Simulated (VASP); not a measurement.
# TePb (Fm-3m) in VASP: single point with LDA

Aim: the single point of TePb with LDA.

Everything below comes from runs of VASP 6.6.1. Logs are shortened: lines on timing, memory, paths and dates and some standing lists are left out, and cuts for length are marked.

## 1. The cell of the first run

Symmetry: Fm-3m, No. 225, cubic system. The conventional cell has a = 6.381 Å, b = 6.381 Å, c = 6.381 Å, α = 90.00°, β = 90.00°, γ = 90.00°. Pb (site symmetry m-3m) has 6 Te at 3.19 Å within 4.2 Å. Te (site symmetry m-3m) has 6 Pb at 3.19 Å within 4.2 Å.

## 2. Single point, LDA

Contents of INCAR:

```
SYSTEM = TePb
PREC = Accurate
ENCUT = 500
EDIFF = 1E-6
ISMEAR = 0
SIGMA = 0.02
LREAL = .False.
LASPH = .True.
NELM = 120
ALGO = Normal
ISIF = 2
LWAVE = .False.
LCHARG = .False.
GGA = CA
NBANDS = 17
GGA_COMPAT = .False.
```

Contents of KPOINTS:

```
regular mesh
0
Gamma
  8 8 8
  0 0 0
```

Contents of POSCAR:

```
TePb
1.0
    0.0000000000      3.1904424814      3.1904424814
    3.1904424814      0.0000000000      3.1904424814
    3.1904424814      3.1904424814      0.0000000000
Pb Te
1 1
Direct
    0.0000000000      0.0000000000      0.0000000000
    0.5000000000      0.5000000000      0.5000000000
```

Potentials or basis: VASP PAW LDA potentials, release 64 (Pb_d, Te).

Started as:

```bash
$ cat potpaw_LDA.64/Pb_d/POTCAR potpaw_LDA.64/Te/POTCAR > POTCAR
$ mpirun -np 1 vasp_std > vasp.out
```

OUTCAR:

```text
SYSTEM = TePb
   PREC = Accurate
   ENCUT = 500
   EDIFF = 1E-6
   ISMEAR = 0
   LREAL = .False.
   LASPH = .True.
   NELM = 120
   ISIF = 2
   GGA = CA

 ion  position               nearest neighbor table
   1  0.000  0.000  0.000-   2 3.19   2 3.19   2 3.19   2 3.19   2 3.19   2 3.19
   2  0.500  0.500  0.500-   1 3.19   1 3.19   1 3.19   1 3.19   1 3.19   1 3.19

  LATTYP: Found a face centered cubic cell.
 ALAT       =     6.3808849628

  Lattice vectors:

 A1 = (   0.0000000000,   3.1904424814,   3.1904424814)
 A2 = (   3.1904424814,   0.0000000000,   3.1904424814)
 A3 = (   3.1904424814,   3.1904424814,   0.0000000000)

Analysis of symmetry for initial positions (statically):
=====================================================================
 Subroutine PRICEL returns:
 Original cell was already a primitive cell.

 Routine SETGRP: Setting up the symmetry group for a
 face centered cubic supercell.

 Subroutine GETGRP returns: Found 48 space group operations
 (whereof 48 operations were pure point group operations)
 out of a pool of 48 trial point group operations.

The static configuration has the point symmetry O_h .

Analysis of symmetry for dynamics (positions and initial velocities):
=====================================================================
 Subroutine PRICEL returns:
 Original cell was already a primitive cell.

 Routine SETGRP: Setting up the symmetry group for a
 face centered cubic supercell.

 Subroutine GETGRP returns: Found 48 space group operations
 (whereof 48 operations were pure point group operations)
 out of a pool of 48 trial point group operations.

The dynamic configuration has the point symmetry O_h .

 Subroutine INISYM returns: Found 48 space group operations
 (whereof 48 operations are pure point group operations),
 and found     1 'primitive' translations

----------------------------------------------------------------------------------------

                                     Primitive cell

  volume of cell :      64.9505

  direct lattice vectors                    reciprocal lattice vectors
     0.000000000  3.190442481  3.190442481    -0.156718074  0.156718074  0.156718074
     3.190442481  0.000000000  3.190442481     0.156718074 -0.156718074  0.156718074
     3.190442481  3.190442481  0.000000000     0.156718074  0.156718074 -0.156718074

  length of vectors
     4.511967027  4.511967027  4.511967027     0.271443666  0.271443666  0.271443666

  position of ions in fractional coordinates (direct lattice)
     0.000000000  0.000000000  0.000000000
     0.500000000  0.500000000  0.500000000

  ion indices of the primitive-cell ions
   primitive index   ion index
                 1           1
                 2           2

----------------------------------------------------------------------------------------

 KPOINTS: regular mesh

Automatic generation of k-mesh.
 Grid dimensions read from file:
 generate k-points for:    8    8    8

 Generating k-lattice:

  Cartesian coordinates                     Fractional coordinates (reciprocal lattice)
    -0.019589759  0.019589759  0.019589759     0.125000000  0.000000000  0.000000000
     0.019589759 -0.019589759  0.019589759     0.000000000  0.125000000  0.000000000
     0.019589759  0.019589759 -0.019589759     0.000000000  0.000000000  0.125000000

  Length of vectors
     0.033930458  0.033930458  0.033930458

  Shift w.r.t. Gamma in fractional coordinates (k-lattice)
     0.000000000  0.000000000  0.000000000

 Subroutine IBZKPT returns following result:
 ===========================================

 Found     29 irreducible k-points:

 Following reciprocal coordinates:
            Coordinates               Weight
  0.000000  0.000000  0.000000      1.000000
  0.125000  0.000000  0.000000      8.000000
  0.250000  0.000000  0.000000      8.000000
  0.375000  0.000000  0.000000      8.000000
  0.500000  0.000000  0.000000      4.000000
  0.125000  0.125000  0.000000      6.000000
[... 16 lines left out ...]
  0.500000  0.250000  0.125000     48.000000
 -0.375000  0.250000  0.125000     24.000000
 [... further k-points ...]
   k-points           NKPTS =     29   k-points in BZ     NKDIM =     29   number of bands    NBANDS=     17
   number of dos      NEDOS =    301   number of ions     NIONS =      2
   total plane-waves  NPLWV =  46656
   dimension x,y,z NGX =    36 NGY =   36 NGZ =   36
   dimension x,y,z NGXF=    72 NGYF=   72 NGZF=   72
   ions per type =               1   1
   NGX,Y,Z   is equivalent  to a cutoff of  13.26, 13.26, 13.26 a.u.
   NGXF,Y,Z  is equivalent  to a cutoff of  26.53, 26.53, 26.53 a.u.
 SYSTEM =  TePb
   PREC   = accura    normal or accurate (medium, high low for compatibility)
   ISTART =      0    job   : 0-new  1-cont  2-samecut
   ICHARG =      2    charge: 1-file 2-atom 10-const
   ISPIN  =      1    spin polarized calculation?
   LNONCOLLINEAR =      F non collinear calculations
   LSORBIT =      F    spin-orbit coupling
   LASPH  =      T    aspherical Exc in radial PAW
   ENCUT  =  500.0 eV  36.75 Ry    6.06 a.u.   8.23  8.23  8.23*2*pi/ulx,y,z
   NELM   =    120;   NELMIN=  2; NELMDL= -5     # of ELM steps
   EDIFF  = 0.1E-05   stopping-criterion for ELM
   LREAL  =      F    real-space projection
   EDIFFG = 0.1E-04   stopping-criterion for IOM
   NSW    =      0    number of steps for IOM
   IBRION =     -1    ionic relax: 0-MD 1-quasi-New 2-CG
   NFREE  =      0    steps in history (QN), initial steepest desc. (CG)
   ISIF   =      2    stress and relaxation
   ISYM   =      2    0-nonsym 1-usesym 2-fastsym
   POTIM  = 0.5000    time-step for ionic-motion
   TEBEG  =    0.0;   TEEND  =   0.0 temperature during run
   PSTRESS=    0.0 pullay stress
   NELECT =      20.0000    total number of electrons
   NUPDOWN=      -1.0000    fix difference up-down
   EMIN   =  10.00;   EMAX   =-10.00  energy-range for DOS
   EFERMI =   0.00;   METHOD = LEGACY
   ISMEAR =     0;   SIGMA  =   0.02  broadening in eV -4-tet -1-fermi 0-gaus
   EFERMI_NEDOS =   21; number of points for ismear=-14 and -15
   IALGO  =     38    algorithm
   IMIX   =      4    mixing-type and parameters
     AMIX     =   0.40;   BMIX     =  1.00
     AMIX_MAG =   1.60;   BMIX_MAG =  1.00
  volume/ion in A,a.u.               =      32.48       219.15
  Fermi-wavevector in a.u.,A,eV,Ry     =   1.105496  2.089085 16.627977  1.222122
  Thomas-Fermi vector in A             =   2.241984
   LORBIT       =      0    0 simple, 1 ext, 2 COOP (PROOUT), +10 PAW based schemes
   GGA     = CA    functional components
   LHFCALC =     F    Hartree Fock is set to
   AEXX    =    0.0000 exact exchange contribution
   IVDW    =     0    specifies the selected vdW correction
   LEPSILON=     F    determine dielectric tensor
   LRPA    =     F    only Hartree local field effects (RPA)
 non-spin polarized calculation
 Gauss-broadening in eV      SIGMA  =   0.02
  energy-cutoff  :      500.00
  volume of cell :       64.95
 maximum number of plane-waves:      1676
 NGX is ok and might be reduce to    36

 number of electron      19.9999999 magnetization

 Free energy of the ion-electron system (eV)
  ---------------------------------------------------
  ext. energy  EPLUGINS =         0.00000000
  ---------------------------------------------------
  free energy    TOTEN  =        -8.77473265 eV

  energy without entropy =       -8.77473265  energy(sigma->0) =       -8.77473265

 E-fermi :   6.0283     XC(G=0):  -9.7415

 val. band max:        5.9266938387   @ k =   0.5000   0.0000   0.0000
 cond. band min:       6.4812288204   @ k =   0.5000   0.0000   0.0000
 fundamental gap:      0.5545349818
 Fermi energy:         6.0282692451

 k-point     1 :       0.0000    0.0000    0.0000
  band No.  band energies     occupation
      1     -10.8208      2.00000
      2     -10.8208      2.00000
      3     -10.8038      2.00000
      4     -10.8038      2.00000
      5     -10.8038      2.00000
      6      -6.4586      2.00000
[... 9 lines left out ...]
     16      11.6124      0.00000
     17      13.0501      0.00000

 k-point     2 :       0.1250    0.0000    0.0000
  band No.  band energies     occupation
      1     -10.8230      2.00000
      2     -10.8230      2.00000
      3     -10.8034      2.00000
      4     -10.8013      2.00000
      5     -10.8013      2.00000
      6      -6.3174      2.00000
[... 9 lines left out ...]
     16      11.9136      0.00000
     17      14.2029      0.00000

 k-point     3 :       0.2500    0.0000    0.0000
  band No.  band energies     occupation
      1     -10.8292      2.00000
      2     -10.8292      2.00000
      3     -10.8026      2.00000
      4     -10.7943      2.00000
      5     -10.7943      2.00000
      6      -5.9096      2.00000
[... 9 lines left out ...]
     16      12.7277      0.00000
     17      16.2512      0.00000

 k-point     4 :       0.3750    0.0000    0.0000
  band No.  band energies     occupation
      1     -10.8359      2.00000
      2     -10.8359      2.00000
      3     -10.8019      2.00000
      4     -10.7868      2.00000
      5     -10.7868      2.00000
      6      -5.3165      2.00000
[... 9 lines left out ...]
     16      13.9706      0.00000
     17      16.7030      0.00000
[... 343 lines left out ...]
      1     -10.8481      2.00000
      2     -10.8221      2.00000
      3     -10.8054      2.00000
      4     -10.7892      2.00000
      5     -10.7881      2.00000
      6      -5.5669      2.00000
[... 9 lines left out ...]
     16      14.6135      0.00000
     17      14.9045      0.00000

 k-point    23 :       0.5000    0.2500    0.1250
  band No.  band energies     occupation
      1     -10.8549      2.00000
      2     -10.8275      2.00000
      3     -10.8011      2.00000
      4     -10.7878      2.00000
      5     -10.7828      2.00000
      6      -5.0327      2.00000
[... 9 lines left out ...]
     16      14.8301      0.00000
     17      16.0012      0.00000

 k-point    24 :      -0.3750    0.2500    0.1250
  band No.  band energies     occupation
      1     -10.8570      2.00000
      2     -10.8304      2.00000
      3     -10.7970      2.00000
      4     -10.7900      2.00000
      5     -10.7801      2.00000
      6      -4.7053      2.00000
[... 9 lines left out ...]
     16      15.7015      0.00000
     17      16.0029      0.00000

 [... further k-points ...]

------------------------ aborting loop because EDIFF is reached ----------------------------------------

  FORCE on cell =-STRESS in cart. coord.  units (eV):
  Direction    XX          YY          ZZ          XY          YZ          ZX
  --------------------------------------------------------------------------------------
  -------------------------------------------------------------------------------------
  Total        0.0273433      0.0273433      0.0273433     -0.0000000      0.0000000      0.0000000
  in kB        0.6744961      0.6744961      0.6744961     -0.0000000      0.0000000      0.0000000
  external PRESSURE =       0.6744961 kB  Pullay stress =       0.0000000 kB

 VOLUME and BASIS-vectors are now :
 -----------------------------------------------------------------------------
  energy-cutoff  :      500.00
  volume of cell :       64.95
      direct lattice vectors                 reciprocal lattice vectors
     0.000000000  3.190442481  3.190442481    -0.156718074  0.156718074  0.156718074
     3.190442481  0.000000000  3.190442481     0.156718074 -0.156718074  0.156718074
     3.190442481  3.190442481  0.000000000     0.156718074  0.156718074 -0.156718074

 POSITION                                       TOTAL-FORCE (eV/Angst)
 -----------------------------------------------------------------------------------
      0.00000      0.00000      0.00000         0.000000      0.000000      0.000000
      3.19044      3.19044      3.19044        -0.000000     -0.000000     -0.000000
 -----------------------------------------------------------------------------------
    total drift:                               -0.000000      0.000000      0.000000

  FREE ENERGIE OF THE ION-ELECTRON SYSTEM (eV)
  ---------------------------------------------------
  free  energy   TOTEN  =        -8.7747326467 eV

  energy  without entropy=       -8.7747326467  energy(sigma->0) =       -8.77473265
```

It took 13 s on 1 thread of Intel Xeon (Emerald Rapids), shared host; peak memory 0.18 GiB.

What came out:

```
Free energy            : -8.7747 eV
Pressure               : 0.1 GPa
Band gap on the k mesh : 0.55 eV
```

Caveat: spin-orbit coupling is left out, which moves the levels of the heavy elements.
